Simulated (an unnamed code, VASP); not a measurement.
## One calculation of Cu, two programs

POSCAR

```
Cu
1.0
    0.0000000000      1.7532750000      1.8617250000
    1.7532750000      0.0000000000      1.8617250000
    1.7532750000      1.7532750000      0.0000000000
Cu
1
Direct
    0.0000000000      0.0000000000      0.0000000000
```

Contents of INCAR.step1:

```
ALGO = Normal ; EDIFF = 1E-4
ENCUT = 520 ; GGA = PE
ISMEAR = 0 ; LASPH = True
LCHARG = False ; LREAL = False
LWAVE = True ; NBANDS = 12
NELM = 80 ; PREC = Accurate
SIGMA = 0.15
```

File INCAR.step2:

```
ALGO = Normal ; EDIFF = 1E-6
ENCUT = 520 ; ISIF = 2
ISMEAR = 0 ; ISTART = 1
LASPH = True ; LCHARG = False
LMIXTAU = True ; LREAL = False
LWAVE = False ; METAGGA = R2SCAN
NBANDS = 12 ; NELM = 80
PREC = Accurate ; SIGMA = 0.15
```

KPOINTS

```
k-points
0
Gamma
  22 22 22
```

Input for the unnamed code:

```yaml
crystal:
  lattice:
    - [0.0, 1.753275, 1.861725]
    - [1.753275, 0.0, 1.861725]
    - [1.753275, 1.753275, 0.0]
  atoms:
    - { symbol: Cu, position: [0.0, 0.0, 0.0] }
basis:
  ecutwfc: 500
kpoints:
  mp_grid: { grid: [22, 22, 22] }
hamiltonian:
  xc: r2scan
scf:
  occupations: { method: gaussian, width: 0.15 }
output:
  forces: true
  stress: true
  eigenvalues: true
```

Change from the starting cell: strain -0.030 along x and y, +0.030 along z, atoms carried along.

Alike in both runs: task single point; functional r2SCAN; k mesh 22 × 22 × 22; occupations gaussian, width 0.15 eV; no spin polarisation.

```csv
,VASP,unnamed code
version,VASP 6.6.1,unnamed code
potentials or method,"VASP PAW PBE potentials, release 64 (Cu)","scalar-relativistic, plane waves, PAW"
plane-wave cutoff (eV),520,500
valence electrons in the cell,11,19
```

|  | VASP | unnamed code | unnamed code less VASP |
| --- | --- | --- | --- |
| gap on the k mesh at the Fermi level (eV) | none | none | - |
| pressure (GPa) | 0.7 | 0.1 | -0.62 |
| traceless stress, the component that is largest in VASP (GPa) | -3.01 | -3.04 | -0.025 |

VASP's potentials were made for PBE, not for r2SCAN. A gap of «none» marks a metal or a gap that the smearing closes. The functional is the same, so the differences come from potentials, cutoffs and numerics. VASP's potentials hold 11 valence electrons a cell and the unnamed code's 19, so a difference there can come from the potentials and not from the codes.

How long it took:

|  | unnamed code | VASP |
| --- | --- | --- |
| wall time | 31 s | not given |
| run on | 1 thread | 1 core |
| processor | Intel Xeon at 2.5 GHz (Skylake/Cascade Lake) | Intel Xeon 8259CL |
| launch command | `dft run input.yaml --threads 1 --pin off --max-ram 2560MiB --backend cpu --events-out ev --progress --plain --runs-dir out` | `mpirun -np 1 vasp_std > vasp.out` |

Each time is that of a single run on a shared host, so it is rough. A time includes anything else that the run computed. The unnamed code was a development build. These times show the scale of the cost.
